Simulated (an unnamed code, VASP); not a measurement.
## Te: VASP beside the unnamed code

File POSCAR:

```
Te
1.0
    4.5181111762      0.0000000000      0.0000000000
   -2.2590555881      3.9127990557      0.0000000000
    0.0000000000      0.0000000000      5.9577659849
Te
3
Direct
    0.2683172349      0.0000000000      0.3333333333
    0.0000000000      0.2683172349      0.6666666667
    0.7316827651      0.7316827651      0.0000000000
```

INCAR.step1

```
PREC = Accurate
ENCUT = 520
EDIFF = 1E-5
ISMEAR = -1
SIGMA = 0.05
LREAL = F
LASPH = T
NELM = 60
ALGO = Normal
ISIF = 2
LWAVE = T
LCHARG = F
NBANDS = 16
GGA = PE
KPAR = 2
```

INCAR.step2

```
PREC = Accurate
ENCUT = 520
EDIFF = 1E-6
ISMEAR = -1
SIGMA = 0.05
LREAL = F
LASPH = T
NELM = 60
ALGO = Normal
ISIF = 2
LWAVE = F
LCHARG = F
GGA = PE
LHFCALC = T
HFSCREEN = 0.2079
PRECFOCK = Normal
NBANDS = 16
ISTART = 1
KPAR = 2
```

KPOINTS

```
regular mesh
0
Gamma
  6 6 4
```

Input for the unnamed code:

```yaml
crystal:
  lattice:
    - [4.5181111762, 0.0, 0.0]
    - [-2.2590555881, 3.9127990557, 0.0]
    - [0.0, 0.0, 5.9577659849]
  atoms:
    - { symbol: Te, position: [0.2683172349, 0.0, 0.3333333333] }
    - { symbol: Te, position: [0.0, 0.2683172349, 0.6666666667] }
    - { symbol: Te, position: [0.7316827651, 0.7316827651, 0.0] }
basis:
  ecutwfc: 420
  xc_grid: 2
hamiltonian:
  xc: hse06
  pseudopotentials: { kind: paw, paw: { folder: soft_1 } }
kpoints:
  mp_grid: { grid: [6, 6, 4] }
scf:
  occupations: { method: fermi_dirac, width: 0.05 }
  max_iter: 150
output:
  forces: true
  stress: true
checkpoint:
  write: "../hse06.run"
  compress: false
  write_wavefunctions: false
  write_every: 100000
```

Alike in both runs: task single point; functional HSE06; k mesh 6 × 6 × 4; occupations fermi-dirac, width 0.05 eV; no spin polarisation.

|  | VASP | unnamed code |
| --- | --- | --- |
| version | VASP 6.6.1 | unnamed code |
| potentials or method | VASP PAW PBE potentials, release 64 (Te) | plane-wave PAW DFT |
| plane-wave cutoff (eV) | 520 | 420 |
| valence electrons in the cell | 18 | 48 |

The unnamed code gave:

* pressure (GPa): -1.6
* traceless stress, the component that is largest in VASP (GPa): -0.77
* rms of the force components (eV/Å): 0.261

Question: Estimate VASP's values.

Answer: Pressure (GPa): -2.1; traceless stress, the component that is largest in VASP (GPa): -0.90; rms of the force components (eV/Å): 0.278.

Atom by atom the forces differ by 0.016 eV/Å (rms over components). With one functional, cell and mesh, what is left measures potentials, basis and numerics. VASP's potentials hold 18 valence electrons a cell and the unnamed code's 48, so a difference there can come from the potentials and not from the codes. The unnamed code's warnings: stress exchange threshold loose, stress scf threshold loose.

Spin-orbit coupling is off throughout.

Time and hardware:

- unnamed code: 38 s of wall time on 1 NVIDIA H100 GPU, with 2 threads of an AMD EPYC 7R13 (Zen 3).

Each run was timed once on a host shared with other jobs, which can slow it. A time includes anything else that the run computed. The unnamed code was a development build.
